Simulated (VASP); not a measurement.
# Tl2I (P4_2/mnm) in VASP: further runs

Runs on Tl2I. Level: PBE. Tasks: single point, relaxation of cell and atoms.

Everything below comes from runs of VASP 6.6.1. Logs are shortened: lines on timing, memory, paths and dates and some standing lists are left out, and cuts for length are marked.

### Step 1. The cell of the first run

It takes space group P4_2/mnm (No. 136, tetragonal). Conventional cell: a = 6.927 Å, b = 6.927 Å, c = 4.461 Å, α = 90.00°, β = 90.00°, γ = 90.00°. Within 3.9 Å of Tl (site symmetry m2m) lie 3 I at 2.93 to 3.00 Å and 1 Tl at 3.80 Å. Within 3.9 Å of I (site symmetry mmm) lie 6 Tl at 2.93 to 3.00 Å.

### Step 2. Single point, PBE

File INCAR:

```
SYSTEM = Tl2I
ALGO = Normal
EDIFF = 1E-6
ENCUT = 520
GGA = PE
ISIF = 2
ISMEAR = 0
LASPH = .TRUE.
LCHARG = .FALSE.
LREAL = .FALSE.
LWAVE = .FALSE.
NBANDS = 42
NELM = 80
PREC = Accurate
SIGMA = 0.1
```

File KPOINTS:

```
k-points
0
G
  4 4 4
  0 0 0
```

File POSCAR:

```
Tl2I
1.0
    6.9265997133      0.0000000000      0.0000000000
    0.0000000000      6.9265997133      0.0000000000
    0.0000000000      0.0000000000      4.4614298110
Tl I
4 2
Direct
    0.3060000000      0.3060000000      0.0000000000
    0.1940000000      0.8060000000      0.5000000000
    0.6940000000      0.6940000000      0.0000000000
    0.8060000000      0.1940000000      0.5000000000
    0.0000000000      0.0000000000      0.0000000000
    0.5000000000      0.5000000000      0.5000000000
```

Potentials or basis: VASP PAW PBE potentials, release 64 (Tl_d, I).

The run is started by

```
$ cat potpaw_PBE.64/Tl_d/POTCAR potpaw_PBE.64/I/POTCAR > POTCAR
$ mpirun -np 1 vasp_std > vasp.out
```

OUTCAR:

```text
SYSTEM = Tl2I
   EDIFF = 1E-6
   ENCUT = 520
   GGA = PE
   ISIF = 2
   ISMEAR = 0
   LASPH = .TRUE.
   LREAL = .FALSE.
   NELM = 80
   PREC = Accurate

 ion  position               nearest neighbor table
   1  0.306  0.306  0.000-   6 2.93   6 2.93   5 3.00   3 3.80
   2  0.194  0.806  0.500-   5 2.93   5 2.93   6 3.00   4 3.80
   3  0.694  0.694  0.000-   6 2.93   6 2.93   5 3.00   1 3.80
   4  0.806  0.194  0.500-   5 2.93   5 2.93   6 3.00   2 3.80
   5  0.000  0.000  0.000-   2 2.93   4 2.93   2 2.93   4 2.93   3 3.00   1 3.00
   6  0.500  0.500  0.500-   1 2.93   3 2.93   1 2.93   3 2.93   2 3.00   4 3.00

  LATTYP: Found a simple tetragonal cell.
 ALAT       =     6.9265997133
 C/A-ratio  =     0.6441010013

  Lattice vectors:

 A1 = (   6.9265997133,   0.0000000000,   0.0000000000)
 A2 = (   0.0000000000,   6.9265997133,   0.0000000000)
 A3 = (   0.0000000000,   0.0000000000,   4.4614298110)

Analysis of symmetry for initial positions (statically):
=====================================================================
 Subroutine PRICEL returns:
 Original cell was already a primitive cell.

 Routine SETGRP: Setting up the symmetry group for a
 simple tetragonal supercell.

 Subroutine GETGRP returns: Found 16 space group operations
 (whereof  8 operations were pure point group operations)
 out of a pool of 16 trial point group operations.

The static configuration has the point symmetry D_2h.
 The point group associated with its full space group is D_4h.

Analysis of symmetry for dynamics (positions and initial velocities):
=====================================================================
 Subroutine PRICEL returns:
 Original cell was already a primitive cell.

 Routine SETGRP: Setting up the symmetry group for a
 simple tetragonal supercell.

 Subroutine GETGRP returns: Found 16 space group operations
 (whereof  8 operations were pure point group operations)
 out of a pool of 16 trial point group operations.

The dynamic configuration has the point symmetry D_2h.
 The point group associated with its full space group is D_4h.

 Subroutine INISYM returns: Found 16 space group operations
 (whereof  8 operations are pure point group operations),
 and found     1 'primitive' translations

----------------------------------------------------------------------------------------

                                     Primitive cell

  volume of cell :     214.0495

  direct lattice vectors                    reciprocal lattice vectors
     6.926599713  0.000000000  0.000000000     0.144370982  0.000000000  0.000000000
     0.000000000  6.926599713  0.000000000     0.000000000  0.144370982  0.000000000
     0.000000000  0.000000000  4.461429811     0.000000000  0.000000000  0.224143390

  length of vectors
     6.926599713  6.926599713  4.461429811     0.144370982  0.144370982  0.224143390

  position of ions in fractional coordinates (direct lattice)
     0.306000000  0.306000000  0.000000000
     0.194000000  0.806000000  0.500000000
     0.694000000  0.694000000  0.000000000
     0.806000000  0.194000000  0.500000000
     0.000000000  0.000000000  0.000000000
     0.500000000  0.500000000  0.500000000

  ion indices of the primitive-cell ions
   primitive index   ion index
                 1           1
                 2           2
                 3           3
                 4           4
                 5           5
                 6           6

----------------------------------------------------------------------------------------

 KPOINTS: k-points

Automatic generation of k-mesh.
 Grid dimensions read from file:
 generate k-points for:    4    4    4

 Generating k-lattice:

  Cartesian coordinates                     Fractional coordinates (reciprocal lattice)
     0.036092745  0.000000000  0.000000000     0.250000000  0.000000000  0.000000000
     0.000000000  0.036092745  0.000000000     0.000000000  0.250000000  0.000000000
     0.000000000  0.000000000  0.056035847     0.000000000  0.000000000  0.250000000

  Length of vectors
     0.036092745  0.036092745  0.056035847

  Shift w.r.t. Gamma in fractional coordinates (k-lattice)
     0.000000000  0.000000000  0.000000000

 Subroutine IBZKPT returns following result:
 ===========================================

 Found     18 irreducible k-points:

 Following reciprocal coordinates:
            Coordinates               Weight
  0.000000  0.000000  0.000000      1.000000
  0.250000  0.000000  0.000000      4.000000
  0.500000  0.000000  0.000000      2.000000
  0.250000  0.250000  0.000000      4.000000
  0.500000  0.250000  0.000000      4.000000
  0.500000  0.500000  0.000000      1.000000
[... 10 lines left out ...]
  0.500000  0.250000  0.500000      4.000000
  0.500000  0.500000  0.500000      1.000000
   k-points           NKPTS =     18   k-points in BZ     NKDIM =     18   number of bands    NBANDS=     42
[... 39 lines left out ...]
  Fermi-wavevector in a.u.,A,eV,Ry     =   1.105990  2.090019 16.642850  1.223215
  Thomas-Fermi vector in A             =   2.242485
   LORBIT       =      0    0 simple, 1 ext, 2 COOP (PROOUT), +10 PAW based schemes
   GGA     = PE    functional components
   LHFCALC =     F    Hartree Fock is set to
   AEXX    =    0.0000 exact exchange contribution
   IVDW    =     0    specifies the selected vdW correction
   LEPSILON=     F    determine dielectric tensor
   LRPA    =     F    only Hartree local field effects (RPA)
 non-spin polarized calculation
 Gauss-broadening in eV      SIGMA  =   0.10
  energy-cutoff  :      520.00
  volume of cell :      214.05
 maximum number of plane-waves:      5792
 NGX is ok and might be reduce to    54

 number of electron      65.9999989 magnetization

 Free energy of the ion-electron system (eV)
  ---------------------------------------------------
  ext. energy  EPLUGINS =         0.00000000
  ---------------------------------------------------
  free energy    TOTEN  =        -9.41605744 eV

  energy without entropy =       -9.39596448  energy(sigma->0) =       -9.40601096

 E-fermi :   5.5396     XC(G=0):  -8.7874

 val. band max:        5.4721233535   @ k =   0.2500   0.2500   0.5000
 cond. band min:       5.5493391997   @ k =   0.5000   0.5000   0.5000
 fundamental gap:      0.0772158461
 Fermi energy:         5.5395739700

 k-point     1 :       0.0000    0.0000    0.0000
  band No.  band energies     occupation
      1      -9.7549      2.00000
      2      -9.3756      2.00000
      3      -6.6667      2.00000
      4      -6.4449      2.00000
      5      -6.4244      2.00000
      6      -6.4244      2.00000
[... 34 lines left out ...]
     41      10.0612      0.00000
     42      10.8927      0.00000

 k-point     2 :       0.2500    0.0000    0.0000
  band No.  band energies     occupation
      1      -9.7026      2.00000
      2      -9.4347      2.00000
      3      -6.6413      2.00000
      4      -6.4980      2.00000
      5      -6.4963      2.00000
      6      -6.4724      2.00000
[... 34 lines left out ...]
     41       9.5656      0.00000
     42      10.2065      0.00000

 k-point     3 :       0.5000    0.0000    0.0000
  band No.  band energies     occupation
      1      -9.5720      2.00000
      2      -9.5720      2.00000
      3      -6.5758      2.00000
      4      -6.5758      2.00000
      5      -6.5230      2.00000
      6      -6.5230      2.00000
[... 34 lines left out ...]
     41       9.1175      0.00000
     42       9.1175      0.00000

 k-point     4 :       0.2500    0.2500    0.0000
  band No.  band energies     occupation
      1      -9.6646      2.00000
      2      -9.4752      2.00000
      3      -6.6202      2.00000
      4      -6.5251      2.00000
      5      -6.5158      2.00000
      6      -6.4304      2.00000
[... 574 lines left out ...]
     41       9.7175      0.00000
     42      10.3316      0.00000

 k-point    17 :       0.5000    0.2500    0.5000
  band No.  band energies     occupation
      1      -9.4403      2.00000
      2      -9.4403      2.00000
      3      -6.5194      2.00000
      4      -6.5194      2.00000
      5      -6.4828      2.00000
      6      -6.4828      2.00000
[... 34 lines left out ...]
     41       9.6886      0.00000
     42       9.6886      0.00000

 k-point    18 :       0.5000    0.5000    0.5000
  band No.  band energies     occupation
      1      -9.4430      2.00000
      2      -9.4430      2.00000
      3      -6.5056      2.00000
      4      -6.5056      2.00000
      5      -6.4306      2.00000
      6      -6.4306      2.00000
[... 34 lines left out ...]
     41      10.2278      0.00000
     42      10.2278      0.00000

------------------------ aborting loop because EDIFF is reached ----------------------------------------

  FORCE on cell =-STRESS in cart. coord.  units (eV):
  Direction    XX          YY          ZZ          XY          YZ          ZX
  --------------------------------------------------------------------------------------
  -------------------------------------------------------------------------------------
  Total       15.6137804     15.6137804     19.3368494      0.0000000      0.0000000      0.0000000
  in kB      116.8703659    116.8703659    144.7378283      0.0000000      0.0000000      0.0000000
  external PRESSURE =     126.1595201 kB  Pullay stress =       0.0000000 kB

 VOLUME and BASIS-vectors are now :
 -----------------------------------------------------------------------------
  energy-cutoff  :      520.00
  volume of cell :      214.05
      direct lattice vectors                 reciprocal lattice vectors
     6.926599713  0.000000000  0.000000000     0.144370982  0.000000000  0.000000000
     0.000000000  6.926599713  0.000000000     0.000000000  0.144370982  0.000000000
     0.000000000  0.000000000  4.461429811     0.000000000  0.000000000  0.224143390

 POSITION                                       TOTAL-FORCE (eV/Angst)
 -----------------------------------------------------------------------------------
      2.11954      2.11954      0.00000        -0.583349     -0.583349      0.000000
      1.34376      5.58284      2.23071         0.583349     -0.583349      0.000000
      4.80706      4.80706      0.00000         0.583349      0.583349      0.000000
      5.58284      1.34376      2.23071        -0.583349      0.583349      0.000000
      0.00000      0.00000      0.00000         0.000000     -0.000000      0.000000
      3.46330      3.46330      2.23071         0.000000     -0.000000      0.000000
 -----------------------------------------------------------------------------------
    total drift:                                0.000000      0.000000     -0.000000

  FREE ENERGIE OF THE ION-ELECTRON SYSTEM (eV)
  ---------------------------------------------------
  free  energy   TOTEN  =        -9.4160574401 eV

  energy  without entropy=       -9.3959644770  energy(sigma->0) =       -9.40601096
```

Wall time 2.8 min (1 thread of AMD EPYC 7R13 (Zen 3), shared host); peak memory 0.35 GiB.

Results:

* Free energy: -9.4161 eV
* Pressure: 12.6 GPa
* Largest force: 0.825 eV/Å
* Band gap on the k mesh: zero (bands 33 and 34 overlap by 1.08 eV)

Forces in eV/Å, atoms in the order of the input:
```
Tl  -0.583 -0.583  0.000
Tl   0.583 -0.583  0.000
Tl   0.583  0.583  0.000
Tl  -0.583  0.583  0.000
I    0.000  0.000  0.000
I    0.000  0.000  0.000
```

Stress tensor (GPa, compression positive):
```
11.69  0.00  0.00
 0.00 11.69  0.00
 0.00  0.00 14.47
```

Levels at points of the mesh, in eV from the Fermi level:
```tsv
k point	band 30	band 31	band 32	band 33	band 34	band 35	band 36	band 37
(0.00, 0.00, 0.00)	-3.83	-1.70	-0.64	-0.64	0.34	0.64	2.03	2.03
(0.50, 0.00, 0.00)	-3.46	-2.06	-2.06	-0.08	-0.08	2.01	2.01	2.25
(0.50, 0.50, 0.00)	-4.30	-0.76	-0.76	0.55	0.55	0.88	0.88	1.47
(0.00, 0.00, 0.50)	-3.26	-2.68	-2.68	0.39	0.39	0.53	0.53	0.83
(0.50, 0.00, 0.50)	-4.99	-0.72	-0.72	-0.53	-0.53	1.63	1.63	2.58
(0.50, 0.50, 0.50)	-3.22	-2.49	-2.49	0.01	0.01	1.12	1.12	2.42
```

Caveat: the cell stands under pressure; spin-orbit coupling is left out, which moves the levels of the heavy elements.

### Step 3. Single point, PBE

This run uses another cell than the first one, of 50.17 Å³/atom.

File INCAR:

```
ALGO     = Normal         # electronic algorithm
EDIFF    = 1E-6           # SCF threshold, eV
ENCUT    = 520            # plane-wave cutoff, eV
GGA      = PE             # functional
ISIF     = 2              # what is computed and relaxed
ISMEAR   = 0              # smearing method
LASPH    = T              # aspherical terms in the spheres
LCHARG   = F              # write CHGCAR
LREAL    = F              # projectors in reciprocal space
LWAVE    = F              # write WAVECAR
NBANDS   = 42             # bands
NELM     = 80             # most SCF steps
PREC     = Accurate       # precision mode
SIGMA    = 0.1            # smearing width, eV
```

File KPOINTS:

```
k-points
0
Gamma
  4 4 4
```

File POSCAR:

```
Tl2I
1.0
    8.8176867846      0.0000000000      0.0000000000
    0.0000000000      8.8176867846      0.0000000000
    0.0000000000      0.0000000000      3.8714840591
Tl I
4 2
Direct
    0.2731757824      0.2731757824      0.0000000000
    0.2268242176      0.7731757824      0.5000000000
    0.7268242176      0.7268242176      0.0000000000
    0.7731757824      0.2268242176      0.5000000000
    0.0000000000      0.0000000000      0.0000000000
    0.5000000000      0.5000000000      0.5000000000
```

Potentials or basis: VASP PAW PBE potentials, release 64 (Tl_d, I).

The run is started by

```
$ cat potpaw_PBE.64/Tl_d/POTCAR potpaw_PBE.64/I/POTCAR > POTCAR
$ mpirun -np 1 vasp_std > vasp.out
```

Wall time 5.2 min (1 thread of AMD EPYC 7R13 (Zen 3), shared host); peak memory 0.45 GiB.

The run converged. Its results:

| Quantity | Value |
| --- | --- |
| Free energy | -12.8364 eV |
| Pressure | 0.2 GPa |
| Largest force | 0.027 eV/Å |
| Band gap on the k mesh | zero (bands 33 and 34 overlap by 1.22 eV) |

Forces in eV/Å, atoms in the order of the input:
```
Tl   0.019  0.019  0.000
Tl  -0.019  0.019  0.000
Tl  -0.019 -0.019  0.000
Tl   0.019 -0.019  0.000
I    0.000  0.000  0.000
I    0.000  0.000  0.000
```

Levels at points of the mesh, in eV from the Fermi level:
```
           k point  band 31  band 32  band 33  band 34  band 35  band 36
(0.00, 0.00, 0.00)    -1.65    -1.49    -1.08     1.03     1.32     1.32
(0.50, 0.00, 0.00)    -1.57    -1.57    -0.20    -0.20     1.92     1.92
(0.50, 0.50, 0.00)    -1.57    -1.57     0.51     0.51     0.65     0.65
(0.00, 0.00, 0.50)    -2.69    -2.69    -0.18    -0.18     0.61     0.61
(0.50, 0.00, 0.50)    -2.10    -2.10    -0.45    -0.45     1.02     1.02
(0.50, 0.50, 0.50)    -2.69    -2.69    -0.10    -0.10     0.40     0.40
```

Caveat: the k points lie up to 0.41 Å⁻¹ apart, too coarse for converged energies and pressures of a metal; spin-orbit coupling is left out, which moves the levels of the heavy elements.

### Step 4. Relaxation of cell and atoms, PBE

File INCAR:

```
SYSTEM = Tl2I
ALGO = Normal ; EDIFF = 1E-7
EDIFFG = -0.04 ; ENCUT = 600
GGA = PE ; IBRION = 2
ISIF = 3 ; ISMEAR = 0
LASPH = .True. ; LCHARG = .False.
LREAL = .False. ; LWAVE = .False.
NELM = 100 ; NSW = 90
PREC = Accurate ; SIGMA = 0.1
```

File KPOINTS:

```
k-points
0
Gamma
  4 4 4
  0 0 0
```

File POSCAR:

```
Tl2I
1.0
    6.9265997133      0.0000000000      0.0000000000
    0.0000000000      6.9265997133      0.0000000000
    0.0000000000      0.0000000000      4.4614298110
Tl I
4 2
Direct
    0.3060000000      0.3060000000      0.0000000000
    0.1940000000      0.8060000000      0.5000000000
    0.6940000000      0.6940000000      0.0000000000
    0.8060000000      0.1940000000      0.5000000000
    0.0000000000      0.0000000000      0.0000000000
    0.5000000000      0.5000000000      0.5000000000
```

The run is started by

```
$ cat potpaw_PBE.64/Tl_d/POTCAR potpaw_PBE.64/I/POTCAR > POTCAR
$ mpirun -np 1 vasp_std > vasp.out
```

Wall time 44 min (1 thread of AMD EPYC 7R13 (Zen 3), shared host); peak memory 0.4 GiB.

The run converged. Its results:

- Free energy: -12.8186 eV
- Relaxed volume: 50.78 Å³/atom
- Relaxed cell: a = 8.830 Å, b = 8.830 Å, c = 3.907 Å, α = 90.00°, β = 90.00°, γ = 90.00°
- Space group after relaxing (to 0.1 Å): P4_2/mnm (No. 136)
- Energy gained by relaxing: 567.1 meV/atom
- Ionic steps: 23
- Pressure after relaxing: 0.0 GPa
- Largest force after relaxing: 0.027 eV/Å
- Band gap on the k mesh: zero (bands 33 and 34 overlap by 1.18 eV)

Forces on the atoms (eV/Å):
```
Tl   0.019  0.019  0.000
Tl  -0.019  0.019  0.000
Tl  -0.019 -0.019  0.000
Tl   0.019 -0.019  0.000
I    0.000  0.000  0.000
I    0.000  0.000  0.000
```

The path:
| step | energy change (eV) | largest force (eV/Å) | pressure (GPa) | volume (Å³) |
| --- | --- | --- | --- | --- |
| 1 | 0.0000 | 0.8250 | 12.67 | 214.05 |
| 2 | -3.0377 | 0.1247 | 0.52 | 313.77 |
| 3 | -3.0556 | 0.1112 | 0.24 | 321.03 |
| 4 | -3.0563 | 0.0893 | -0.23 | 335.88 |
| 5 | -3.0615 | 0.0990 | -0.02 | 328.65 |
| 6 | -3.0609 | 0.1031 | 0.06 | 326.03 |
| 7 | -3.0637 | 0.1004 | 0.07 | 325.96 |
| 8 | -3.0722 | 0.0929 | 0.08 | 325.72 |
| 9 | -3.0897 | 0.0761 | 0.09 | 325.18 |
| 10 | -3.1253 | 0.0376 | 0.11 | 323.81 |
| 11 | -3.1979 | 0.0498 | 0.08 | 319.90 |
| 12 | -3.3007 | 0.2486 | 0.06 | 307.14 |
| 13 | -3.2925 | 0.2045 | 0.04 | 310.87 |
| 14 | -3.2992 | 0.2270 | 0.05 | 309.03 |
| 15 | -3.3048 | 0.2270 | 0.02 | 309.02 |
| 16 | -3.3160 | 0.2278 | -0.06 | 308.92 |
| 17 | -3.3084 | 0.2278 | -0.16 | 308.23 |
| 18 | -3.3179 | 0.2288 | -0.09 | 308.79 |
| 19 | -3.3239 | 0.2216 | -0.08 | 308.27 |
| 20 | -3.3404 | 0.1989 | -0.05 | 306.74 |
| 21 | -3.3670 | 0.1522 | 0.05 | 303.68 |
| 22 | -3.3918 | 0.0455 | 0.32 | 297.61 |
| 23 | -3.4024 | 0.0272 | 0.01 | 304.66 |

Final structure:
```yaml
crystal:
  lattice:
    - [8.83007, 0.00000, 0.00000]
    - [0.00000, 8.83007, 0.00000]
    - [0.00000, 0.00000, 3.90742]
  atoms:
    - { symbol: Tl, position: [0.27373, 0.27373, 0.00000] }
    - { symbol: Tl, position: [0.22627, 0.77373, 0.50000] }
    - { symbol: Tl, position: [0.72627, 0.72627, 0.00000] }
    - { symbol: Tl, position: [0.77373, 0.22627, 0.50000] }
    - { symbol: I, position: [0.00000, 0.00000, 0.00000] }
    - { symbol: I, position: [0.50000, 0.50000, 0.50000] }
```

Levels at points of the mesh, in eV from the Fermi level:
| k point | band 30 | band 31 | band 32 | band 33 | band 34 | band 35 | band 36 | band 37 |
| --- | --- | --- | --- | --- | --- | --- | --- | --- |
| (0.00, 0.00, 0.00) | -1.85 | -1.74 | -1.58 | -1.07 | 1.00 | 1.31 | 1.31 | 1.95 |
| (0.50, 0.00, 0.00) | -2.84 | -1.66 | -1.66 | -0.20 | -0.20 | 1.91 | 1.91 | 2.55 |
| (0.50, 0.50, 0.00) | -1.90 | -1.66 | -1.66 | 0.51 | 0.51 | 0.65 | 0.65 | 1.42 |
| (0.00, 0.00, 0.50) | -3.48 | -2.73 | -2.73 | -0.17 | -0.17 | 0.61 | 0.61 | 1.33 |
| (0.50, 0.00, 0.50) | -3.47 | -2.14 | -2.14 | -0.44 | -0.44 | 1.02 | 1.02 | 1.73 |
| (0.50, 0.50, 0.50) | -3.48 | -2.72 | -2.72 | -0.09 | -0.09 | 0.39 | 0.39 | 2.12 |

Caveat: the volume moved by over 15 % at a fixed basis, so the end points are rough; spin-orbit coupling is left out, which moves the levels of the heavy elements.

### Step 5. Overview

```csv
task,cell,cutoff (eV),gap on the mesh (eV),pressure (GPa),largest force (eV/Å)
single point,"a = 6.927, b = 6.927, c = 4.461 Å, 6 atoms, atomic positions A",520,none,12.6,0.82
single point,"a = 8.818, b = 8.818, c = 3.871 Å, 6 atoms, atomic positions B",520,none,0.2,0.03
relaxation of cell and atoms,"relaxed from a = 6.927, b = 6.927, c = 4.461 Å, 6 atoms, atomic positions A",600,none,0.0,0.03
```

Alike in all rows: level PBE; potentials or basis VASP PAW PBE potentials, release 64 (Tl_d, I); no spin polarisation; k mesh 4 × 4 × 4; smearing gaussian 0.1 eV.

Caveats: some runs use coarse meshes; spin-orbit coupling is left out, which moves the levels of the heavy elements; the cell stands under pressure (at least some runs); the volume moved by over 15 % at a fixed basis, so the end points are rough (at least some runs).

Total energies depend on the potentials used, so only differences within one code and one set of settings carry meaning.

The gap in the log of VASP goes by the Fermi energy; the results here count the filled bands.